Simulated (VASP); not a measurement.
# AlAs (F-43m) in VASP: a series of runs, part 2 of 2

VASP 6.6.1. Earlier steps stand in the parts before.

## 4. Single point, PBE

File INCAR:

```
  PREC = Accurate
  ENCUT = 500
  EDIFF = 1E-6
  ISMEAR = 0
  SIGMA = 0.05
  LREAL = F
  LASPH = T
  NELM = 120
  ALGO = Normal
  ISIF = 2
  LWAVE = F
  LCHARG = F
  GGA = PE
  NBANDS = 36
  GGA_COMPAT = F
```

File KPOINTS:

```
regular mesh
0
Gamma
  5 7 3
```

File POSCAR:

```
AlAs
1.0
    5.7273681065      0.0000000000      0.0000000000
    0.0000000000      2.8636840532     -2.8636840532
    0.0000000000      8.5910521597      8.5910521597
Al As
6 6
Direct
    0.0000000000      0.0000000000      0.3333333333
    0.5000000000      0.5000000000      0.5000000000
    0.0000000000      0.0000000000      0.6666666667
    0.5000000000      0.5000000000      0.8333333333
    0.0000000000      0.0000000000      1.0000000000
    0.5000000000      0.5000000000      0.1666666667
    0.7500000000      0.0000000000      0.5000000000
    0.2500000000      0.5000000000      0.6666666667
    0.7500000000      0.0000000000      0.8333333333
    0.2500000000      0.5000000000      1.0000000000
    0.7500000000      0.0000000000      0.1666666667
    0.2500000000      0.5000000000      0.3333333333
```

On the command line:

```bash
$ cat potpaw_PBE.64/Al/POTCAR potpaw_PBE.64/As/POTCAR > POTCAR
$ mpirun -np 1 vasp_std > vasp.out
```

Wall time 2.9 min (1 thread of AMD EPYC 7R43 (Zen 3), shared host); peak memory 0.39 GiB.

Results (log left out):

* Free energy: -56.3326 eV
* Pressure: 0.2 GPa
* Band gap on the k mesh: 1.49 eV

Levels at points of the mesh, in eV from the valence-band top:
```csv
k point,band 20,band 21,band 22,band 23,band 24,band 25,band 26,band 27,band 28,band 29
"(0.00, 0.00, 0.00)",-0.33,-0.33,0.00,0.00,0.00,1.49,1.78,2.29,2.59,2.59
```

Caveat: an odd mesh through Γ misses points on the zone boundary, where band edges can lie.

## 5. Single point, PBE

File INCAR:

```
SYSTEM = AlAs
ALGO = Normal
EDIFF = 1E-6
ENCUT = 500
GGA = PE
GGA_COMPAT = .False.
ISIF = 2
ISMEAR = 0
ISYM = 0
LASPH = .True.
LCHARG = .False.
LREAL = .False.
LWAVE = .False.
NBANDS = 16
NELM = 120
PREC = Accurate
SIGMA = 0.05
```

File KPOINTS:

```
k-points
0
Gamma
  9 9 8
  0 0 0
```

File POSCAR:

```
AlAs
1.0
    0.0000000000     -2.8636840524     -2.8636840524
   -2.8636840524      0.0000000000     -2.8636840524
    2.8636840524      2.8636840524     -5.7273681049
Al As
2 2
Direct
    0.0000000000      0.0000000000      0.0000000000
    0.5000000000      0.5000000000      0.5000000000
    0.3750000000      0.3750000000      0.8750000000
    0.8750000000      0.8750000000      0.3750000000
```

Potentials or basis: VASP PAW PBE potentials, release 64 (Al, As).

On the command line:

```bash
$ cat potpaw_PBE.64/Al/POTCAR potpaw_PBE.64/As/POTCAR > POTCAR
$ mpirun -np 1 vasp_std > vasp.out
```

OUTCAR:

```text
SYSTEM = AlAs
   EDIFF = 1E-6
   ENCUT = 500
   GGA = PE
   ISIF = 2
   ISMEAR = 0
   ISYM = 0
   LASPH = .True.
   LREAL = .False.
   NELM = 120
   PREC = Accurate

 ion  position               nearest neighbor table
   1  0.000  0.000  0.000-   3 2.48   3 2.48   3 2.48   4 2.48
   2  0.500  0.500  0.500-   4 2.48   4 2.48   4 2.48   3 2.48
   3  0.375  0.375  0.875-   1 2.48   1 2.48   1 2.48   2 2.48
   4  0.875  0.875  0.375-   2 2.48   2 2.48   2 2.48   1 2.48

[... 640 lines left out ...]
  Direction    XX          YY          ZZ          XY          YZ          ZX
  --------------------------------------------------------------------------------------
  -------------------------------------------------------------------------------------
  Total        0.1228968      0.1228965      0.1228703     -0.0012431      0.0011665      0.0011666
  in kB        2.0961187      2.0961133      2.0956665     -0.0212024      0.0198961      0.0198979
  external PRESSURE =       2.0959662 kB  Pullay stress =       0.0000000 kB

 VOLUME and BASIS-vectors are now :
 -----------------------------------------------------------------------------
  energy-cutoff  :      500.00
  volume of cell :       93.94
      direct lattice vectors                 reciprocal lattice vectors
     0.000000000 -2.863684052 -2.863684052     0.087300133 -0.261900400 -0.087300133
    -2.863684052  0.000000000 -2.863684052    -0.261900400  0.087300133 -0.087300133
     2.863684052  2.863684052 -5.727368105     0.087300133  0.087300133 -0.087300133

 POSITION                                       TOTAL-FORCE (eV/Angst)
 -----------------------------------------------------------------------------------
      0.00000      0.00000      0.00000        -0.000202     -0.000202      0.000194
      0.00000      0.00000     -5.72737        -0.000202     -0.000202      0.000194
      1.43184      1.43184     -7.15921         0.000202      0.000202     -0.000195
     -1.43184     -1.43184     -7.15921         0.000202      0.000202     -0.000194
 -----------------------------------------------------------------------------------
    total drift:                                0.000023      0.000023      0.000003

  FREE ENERGIE OF THE ION-ELECTRON SYSTEM (eV)
  ---------------------------------------------------
  free  energy   TOTEN  =       -18.7786275014 eV

  energy  without entropy=      -18.7786275014  energy(sigma->0) =      -18.77862750
```

OSZICAR:

```text
N       E                     dE             d eps       ncg     rms          rms(c)
DAV:   1     0.379145389096E+02    0.37915E+02   -0.53583E+03 10400   0.749E+02
DAV:   2    -0.160211262984E+02   -0.53936E+02   -0.48838E+02 14472   0.120E+02
DAV:   3    -0.191727928809E+02   -0.31517E+01   -0.31363E+01 13936   0.293E+01
DAV:   4    -0.192067886773E+02   -0.33996E-01   -0.33992E-01 12864   0.373E+00
DAV:   5    -0.192075197783E+02   -0.73110E-03   -0.73109E-03 15512   0.548E-01    0.442E+00
DAV:   6    -0.188370687975E+02    0.37045E+00   -0.40823E-01 12752   0.287E+00    0.254E+00
DAV:   7    -0.187771392455E+02    0.59930E-01   -0.24274E-01 13552   0.217E+00    0.878E-01
DAV:   8    -0.187780040900E+02   -0.86484E-03   -0.15433E-02 11504   0.654E-01    0.158E-01
DAV:   9    -0.187783764671E+02   -0.37238E-03   -0.70820E-04 14416   0.160E-01    0.792E-02
DAV:  10    -0.187786318129E+02   -0.25535E-03   -0.42582E-04 11480   0.113E-01    0.255E-02
DAV:  11    -0.187786269053E+02    0.49076E-05   -0.33466E-05 13752   0.273E-02    0.133E-02
DAV:  12    -0.187786275014E+02   -0.59611E-06   -0.23869E-06 12792   0.906E-03
   1 F= -.18778628E+02 E0= -.18778628E+02  d E =-.539028E-13
```

It took 6.9 min on 1 thread of Oxide Virtual Turin-like, shared host; peak memory 0.49 GiB.

What came out:

```yaml
Free_energy: -18.7786 eV
Pressure: 0.2 GPa
Band_gap_on_the_k_mesh: 1.56 eV
```

Levels at points of the mesh, in eV from the valence-band top:
| k point | band 5 | band 6 | band 7 | band 8 | band 9 | band 10 | band 11 | band 12 |
| --- | --- | --- | --- | --- | --- | --- | --- | --- |
| (0.00, 0.00, 0.00) | -0.80 | 0.00 | 0.00 | 0.00 | 1.79 | 2.01 | 4.23 | 4.23 |
| (0.00, 0.00, 0.50) | -0.46 | -0.46 | -0.46 | -0.46 | 2.47 | 2.47 | 4.85 | 4.85 |

## 6. Overview

```csv
task,cell,k mesh,smearing,gap on the mesh (eV),pressure (GPa)
single point,"a = 4.050 Å, angles 60.0°, 2 atoms, atomic positions A",8 × 8 × 8,gaussian 0.02 eV,1.49,0.2
relaxation of cell and atoms,"relaxed from a = 4.003 Å, angles 60.0°, 2 atoms, atomic positions A",8 × 8 × 8,gaussian 0.02 eV,1.50,0.0
single point,"a = 5.727, b = 4.050, c = 12.150 Å, 12 atoms, atomic positions B",5 × 7 × 3,gaussian 0.05 eV,1.49,0.2
single point,"a = 4.050, b = 4.050, c = 7.015 Å, angles 73.2, 73.2, 60.0°, 4 atoms, atomic positions C",9 × 9 × 8,gaussian 0.05 eV,1.56,0.2
```

Alike in all rows: level PBE; potentials or basis VASP PAW PBE potentials, release 64 (Al, As); no spin polarisation; cutoff (eV) 500.

Caveats: an odd mesh through Γ misses points on the zone boundary, where band edges can lie (at least some runs).

Total energies depend on the potentials used, so only differences within one code and one set of settings carry meaning.
